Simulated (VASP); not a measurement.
# AgCl (P4/mmm) in VASP: single point with HSE06

Aim: the single point of AgCl with HSE06.

Everything below comes from runs of VASP 6.6.1. Logs are shortened: lines on timing, memory, paths and dates and some standing lists are left out, and cuts for length are marked.

## Step 1: The cell of the first run

It takes space group P4/mmm (No. 123, tetragonal). Conventional cell: a = 3.544 Å, b = 3.544 Å, c = 3.396 Å, α = 90.00°, β = 90.00°, γ = 90.00°. Ag (site symmetry 4/mmm) has 8 Cl at 3.03 Å and 6 Ag at 3.40 to 3.54 Å within 4.0 Å. Within 4.0 Å of Cl (site symmetry 4/mmm) lie 8 Ag at 3.03 Å and 6 Cl at 3.40 to 3.54 Å.

## Step 2: Single point, HSE06 (biaxial xy strain +4.4%)

POSCAR

```
AgCl
1.0
    3.5439752393      0.0000000000      0.0000000000
    0.0000000000      3.5439752393      0.0000000000
    0.0000000000      0.0000000000      3.3955880419
Ag Cl
1 1
Direct
    0.0000000000      0.0000000000      0.0000000000
    0.5000000000      0.5000000000      0.5000000000
```

INCAR.step1

```
SYSTEM = AgCl
ALGO     = Normal         ! electronic algorithm
EDIFF    = 1E-5           ! SCF threshold, eV
ENCUT    = 520            ! plane-wave cutoff, eV
GGA      = PE             ! functional
ISIF     = 2              ! what is computed and relaxed
ISMEAR   = 0              ! smearing method
KPAR     = 2            
LASPH    = .TRUE.         ! aspherical terms in the spheres
LCHARG   = .FALSE.        ! write CHGCAR
LREAL    = .FALSE.        ! projectors in reciprocal space
LWAVE    = .TRUE.         ! write WAVECAR
NBANDS   = 16             ! bands
NELM     = 60             ! most SCF steps
PREC     = Accurate       ! precision mode
SIGMA    = 0.01           ! smearing width, eV
```

INCAR.step2

```
SYSTEM = AgCl
ALGO     = Normal         ! electronic algorithm
EDIFF    = 1E-7           ! SCF threshold, eV
ENCUT    = 520            ! plane-wave cutoff, eV
GGA      = PE             ! functional
HFSCREEN = 0.2079         ! screening, 1/A
ISIF     = 2              ! what is computed and relaxed
ISMEAR   = 0              ! smearing method
ISTART   = 1            
KPAR     = 2            
LASPH    = .TRUE.         ! aspherical terms in the spheres
LCHARG   = .FALSE.        ! write CHGCAR
LHFCALC  = .TRUE.         ! exact exchange
LREAL    = .FALSE.        ! projectors in reciprocal space
LWAVE    = .FALSE.        ! write WAVECAR
NBANDS   = 16             ! bands
NELM     = 60             ! most SCF steps
PREC     = Accurate       ! precision mode
PRECFOCK = Normal       
SIGMA    = 0.01           ! smearing width, eV
```

KPOINTS

```
k-points
0
G
  6 6 6
  0 0 0
```

Potentials or basis: VASP PAW PBE potentials, release 64 (Ag, Cl).

Started as:

```sh
$ cat potpaw_PBE.64/Ag/POTCAR potpaw_PBE.64/Cl/POTCAR > POTCAR
$ cp INCAR.step1 INCAR
$ mpirun -np 2 vasp_std > vasp.out
$ cp INCAR.step2 INCAR
$ mpirun -np 2 vasp_std > vasp.out
```

OUTCAR:

```text
SYSTEM = AgCl
   EDIFF = 1E-7
   ENCUT = 520
   GGA = PE
   HFSCREEN = 0.2079
   ISIF = 2
   ISMEAR = 0
   ISTART = 1
   LASPH = .TRUE.
   LHFCALC = .TRUE.
   LREAL = .FALSE.
   NELM = 60
   PREC = Accurate
   PRECFOCK = Normal

 ion  position               nearest neighbor table
   1  0.000  0.000  0.000-   2 3.03   2 3.03   2 3.03   2 3.03   2 3.03   2 3.03   2 3.03   2 3.03

   2  0.500  0.500  0.500-   1 3.03   1 3.03   1 3.03   1 3.03   1 3.03   1 3.03   1 3.03   1 3.03

  LATTYP: Found a simple tetragonal cell.
 ALAT       =     3.5439752393
 C/A-ratio  =     0.9581297308

  Lattice vectors:

 A1 = (   3.5439752393,   0.0000000000,   0.0000000000)
 A2 = (   0.0000000000,   3.5439752393,   0.0000000000)
 A3 = (   0.0000000000,   0.0000000000,   3.3955880419)

Analysis of symmetry for initial positions (statically):
=====================================================================
 Subroutine PRICEL returns:
 Original cell was already a primitive cell.

 Routine SETGRP: Setting up the symmetry group for a
 simple tetragonal supercell.

 Subroutine GETGRP returns: Found 16 space group operations
 (whereof 16 operations were pure point group operations)
 out of a pool of 16 trial point group operations.

The static configuration has the point symmetry D_4h.

Analysis of symmetry for dynamics (positions and initial velocities):
=====================================================================
 Subroutine PRICEL returns:
 Original cell was already a primitive cell.

 Routine SETGRP: Setting up the symmetry group for a
 simple tetragonal supercell.

 Subroutine GETGRP returns: Found 16 space group operations
 (whereof 16 operations were pure point group operations)
 out of a pool of 16 trial point group operations.

The dynamic configuration has the point symmetry D_4h.

 Subroutine INISYM returns: Found 16 space group operations
 (whereof 16 operations are pure point group operations),
 and found     1 'primitive' translations

----------------------------------------------------------------------------------------

                                     Primitive cell

  volume of cell :      42.6478

  direct lattice vectors                    reciprocal lattice vectors
     3.543975239  0.000000000  0.000000000     0.282169014  0.000000000  0.000000000
     0.000000000  3.543975239  0.000000000     0.000000000  0.282169014  0.000000000
     0.000000000  0.000000000  3.395588042     0.000000000  0.000000000  0.294499800

  length of vectors
     3.543975239  3.543975239  3.395588042     0.282169014  0.282169014  0.294499800

  position of ions in fractional coordinates (direct lattice)
     0.000000000  0.000000000  0.000000000
     0.500000000  0.500000000  0.500000000

  ion indices of the primitive-cell ions
   primitive index   ion index
                 1           1
                 2           2

----------------------------------------------------------------------------------------

 KPOINTS: k-points

Automatic generation of k-mesh.
 Grid dimensions read from file:
 generate k-points for:    6    6    6

 Generating k-lattice:

  Cartesian coordinates                     Fractional coordinates (reciprocal lattice)
     0.047028169  0.000000000  0.000000000     0.166666667  0.000000000  0.000000000
     0.000000000  0.047028169  0.000000000     0.000000000  0.166666667  0.000000000
     0.000000000  0.000000000  0.049083300     0.000000000  0.000000000  0.166666667

  Length of vectors
     0.047028169  0.047028169  0.049083300

  Shift w.r.t. Gamma in fractional coordinates (k-lattice)
     0.000000000  0.000000000  0.000000000

 Subroutine IBZKPT returns following result:
 ===========================================

 Found     40 irreducible k-points:

 Following reciprocal coordinates:
            Coordinates               Weight
  0.000000  0.000000  0.000000      1.000000
  0.166667  0.000000  0.000000      4.000000
  0.333333  0.000000  0.000000      4.000000
  0.500000  0.000000  0.000000      2.000000
  0.166667  0.166667  0.000000      4.000000
  0.333333  0.166667  0.000000      8.000000
[... 16 lines left out ...]
  0.333333  0.000000  0.333333      8.000000
  0.500000  0.000000  0.333333      4.000000
 [... further k-points ...]
   k-points           NKPTS =     40   k-points in BZ     NKDIM =    216   number of bands    NBANDS=     16
   number of dos      NEDOS =    301   number of ions     NIONS =      2
   total plane-waves  NPLWV =  21952
   dimension x,y,z NGX =    28 NGY =   28 NGZ =   28
   dimension x,y,z NGXF=    56 NGYF=   56 NGZF=   56
   ions per type =               1   1
   NGX,Y,Z   is equivalent  to a cutoff of  13.13, 13.13, 13.71 a.u.
   NGXF,Y,Z  is equivalent  to a cutoff of  26.27, 26.27, 27.42 a.u.
 SYSTEM =  AgCl
   PREC   = accura    normal or accurate (medium, high low for compatibility)
   ISTART =      1    job   : 0-new  1-cont  2-samecut
   ICHARG =      0    charge: 1-file 2-atom 10-const
   ISPIN  =      1    spin polarized calculation?
   LNONCOLLINEAR =      F non collinear calculations
   LSORBIT =      F    spin-orbit coupling
   LASPH  =      T    aspherical Exc in radial PAW
   ENCUT  =  520.0 eV  38.22 Ry    6.18 a.u.   6.59  6.59  6.31*2*pi/ulx,y,z
   NELM   =     60;   NELMIN=  2; NELMDL=  0     # of ELM steps
   EDIFF  = 0.1E-06   stopping-criterion for ELM
   LREAL  =      F    real-space projection
   EDIFFG = 0.1E-05   stopping-criterion for IOM
   NSW    =      0    number of steps for IOM
   IBRION =     -1    ionic relax: 0-MD 1-quasi-New 2-CG
   NFREE  =      0    steps in history (QN), initial steepest desc. (CG)
   ISIF   =      2    stress and relaxation
   ISYM   =      3    0-nonsym 1-usesym 2-fastsym
   POTIM  = 0.5000    time-step for ionic-motion
   TEBEG  =    0.0;   TEEND  =   0.0 temperature during run
   PSTRESS=    0.0 pullay stress
   NELECT =      18.0000    total number of electrons
   NUPDOWN=      -1.0000    fix difference up-down
   EMIN   =  10.00;   EMAX   =-10.00  energy-range for DOS
   EFERMI =   0.00;   METHOD = LEGACY
   ISMEAR =     0;   SIGMA  =   0.01  broadening in eV -4-tet -1-fermi 0-gaus
   EFERMI_NEDOS =   21; number of points for ismear=-14 and -15
   IALGO  =     38    algorithm
   IMIX   =      1    mixing-type and parameters
     AMIX     =   0.40;   BMIX     =  1.00
     AMIX_MAG =   1.60;   BMIX_MAG =  1.00
  volume/ion in A,a.u.               =      21.32       143.90
  Fermi-wavevector in a.u.,A,eV,Ry     =   1.228005  2.320593 20.517543  1.507997
  Thomas-Fermi vector in A             =   2.362947
   LORBIT       =      0    0 simple, 1 ext, 2 COOP (PROOUT), +10 PAW based schemes
   GGA     = PE    functional components
   LHFCALC =     T    Hartree Fock is set to
   PRECFOCK=normal    Normal, Fast or Accurate (Low or Medium for compatibility)
   ENCUT4O =  -1.0   cutoff for four orbital integrals eV
   NKREDX  =     1    reduce k-point grid by
   NKREDY  =     1    reduce k-point grid by
   NKREDZ  =     1    reduce k-point grid by
   AEXX    =    0.2500 exact exchange contribution
   HFSCREEN=    0.2079 screening length (either q_TF or 0.3 A-1)
   HFSCREENC=   0.2079 screening length for correlation (either q_TF or 0.3 A-1)
   ENCUTFOCK=  -1.0 apply spherical cutoff to Coloumb kernel
   IVDW    =     0    specifies the selected vdW correction
   LEPSILON=     F    determine dielectric tensor
   LRPA    =     F    only Hartree local field effects (RPA)
 non-spin polarized calculation
 Gauss-broadening in eV      SIGMA  =   0.01
  energy-cutoff  :      520.00
  volume of cell :       42.65
 maximum number of plane-waves:      1166
 NGX is ok and might be reduce to    28

 number of electron      17.9999996 magnetization

 Free energy of the ion-electron system (eV)
  ---------------------------------------------------
  ext. energy  EPLUGINS =         0.00000000
  ---------------------------------------------------
  free energy    TOTEN  =        -6.32057046 eV

  energy without entropy =       -6.32057046  energy(sigma->0) =       -6.32057046

 E-fermi :   2.4432     XC(G=0):  -8.3188

 val. band max:        2.3966686281   @ k =   0.5000   0.0000   0.0000
 cond. band min:       4.2680074476   @ k =   0.0000   0.0000   0.0000
 fundamental gap:      1.8713388195
 Fermi energy:         2.4432038074

 k-point     1 :       0.0000    0.0000    0.0000
  band No.  band energies     occupation
      1     -13.1243      2.00000
      2      -0.7805      2.00000
      3      -0.6956      2.00000
      4       0.0545      2.00000
      5       0.0990      2.00000
      6       0.0990      2.00000
[... 8 lines left out ...]
     15      18.0070      0.00000
     16      20.1360      0.00000

 k-point     2 :       0.1667    0.0000    0.0000
  band No.  band energies     occupation
      1     -13.0304      2.00000
      2      -0.9537      2.00000
      3      -0.7278      2.00000
      4      -0.3110      2.00000
      5      -0.1615      2.00000
      6       0.1080      2.00000
[... 8 lines left out ...]
     15      16.9311      0.00000
     16      20.5600      0.00000

 k-point     3 :       0.3333    0.0000    0.0000
  band No.  band energies     occupation
      1     -12.8307      2.00000
      2      -1.9669      2.00000
      3      -0.7161      2.00000
      4      -0.6815      2.00000
      5      -0.5041      2.00000
      6       0.1262      2.00000
[... 8 lines left out ...]
     15      18.6487      0.00000
     16      20.2278      0.00000

 k-point     4 :       0.5000    0.0000    0.0000
  band No.  band energies     occupation
      1     -12.7240      2.00000
      2      -2.4739      2.00000
      3      -0.8653      2.00000
      4      -0.6551      2.00000
      5      -0.6368      2.00000
      6       0.1354      2.00000
[... 8 lines left out ...]
     15      19.5039      0.00000
     16      20.2944      0.00000
[... 324 lines left out ...]
 k-point    22 :       0.1667    0.0000    0.3333
  band No.  band energies     occupation
      1     -12.6849      2.00000
      2      -1.7213      2.00000
      3      -0.8086      2.00000
      4      -0.6073      2.00000
      5      -0.4589      2.00000
      6       0.0088      2.00000
[... 8 lines left out ...]
     15      18.7934      0.00000
     16      19.5959      0.00000

 k-point    23 :       0.3333    0.0000    0.3333
  band No.  band energies     occupation
      1     -12.5381      2.00000
      2      -1.4729      2.00000
      3      -0.9007      2.00000
      4      -0.4369      2.00000
      5      -0.3556      2.00000
      6      -0.1278      2.00000
[... 8 lines left out ...]
     15      17.8355      0.00000
     16      19.6147      0.00000

 k-point    24 :       0.5000    0.0000    0.3333
  band No.  band energies     occupation
      1     -12.4611      2.00000
      2      -1.4846      2.00000
      3      -0.9457      2.00000
      4      -0.3866      2.00000
      5      -0.3262      2.00000
      6      -0.1413      2.00000
[... 8 lines left out ...]
     15      17.8255      0.00000
     16      20.7754      0.00000

 [... further k-points ...]

------------------------ aborting loop because EDIFF is reached ----------------------------------------

  FORCE on cell =-STRESS in cart. coord.  units (eV):
  Direction    XX          YY          ZZ          XY          YZ          ZX
  --------------------------------------------------------------------------------------
  -------------------------------------------------------------------------------------
  Total       -0.8878845     -0.8878845     -0.2504953      0.0000000      0.0000000     -0.0000000
  in kB      -33.3557495    -33.3557495     -9.4105234      0.0000000      0.0000000     -0.0000000
  external PRESSURE =     -25.3740075 kB  Pullay stress =       0.0000000 kB

 VOLUME and BASIS-vectors are now :
 -----------------------------------------------------------------------------
  energy-cutoff  :      520.00
  volume of cell :       42.65
      direct lattice vectors                 reciprocal lattice vectors
     3.543975239  0.000000000  0.000000000     0.282169014  0.000000000  0.000000000
     0.000000000  3.543975239  0.000000000     0.000000000  0.282169014  0.000000000
     0.000000000  0.000000000  3.395588042     0.000000000  0.000000000  0.294499800

 POSITION                                       TOTAL-FORCE (eV/Angst)
 -----------------------------------------------------------------------------------
      0.00000      0.00000      0.00000         0.000000      0.000000      0.000000
      1.77199      1.77199      1.69779         0.000000      0.000000      0.000000
 -----------------------------------------------------------------------------------
    total drift:                                0.000010      0.000002     -0.000013

  FREE ENERGIE OF THE ION-ELECTRON SYSTEM (eV)
  ---------------------------------------------------
  free  energy   TOTEN  =        -6.3205704614 eV

  energy  without entropy=       -6.3205704614  energy(sigma->0) =       -6.32057046
```

Wall time 38 min (2 MPI ranks of Intel Xeon Platinum 8259CL at 2.50GHz (Skylake/Cascade Lake), shared host); peak memory 0.28 GiB.

What came out:

```
Free energy            : -6.3206 eV
Pressure               : -2.5 GPa
Band gap on the k mesh : 1.87 eV (least direct gap 2.97 eV)
```

Caveat: the cell differs from its parent crystal (biaxial xy strain +4.4%); the structure was generated, so it needn't be the stable form of AgCl; the PAW data sets were made with another functional, which shifts forces and pressure a little.
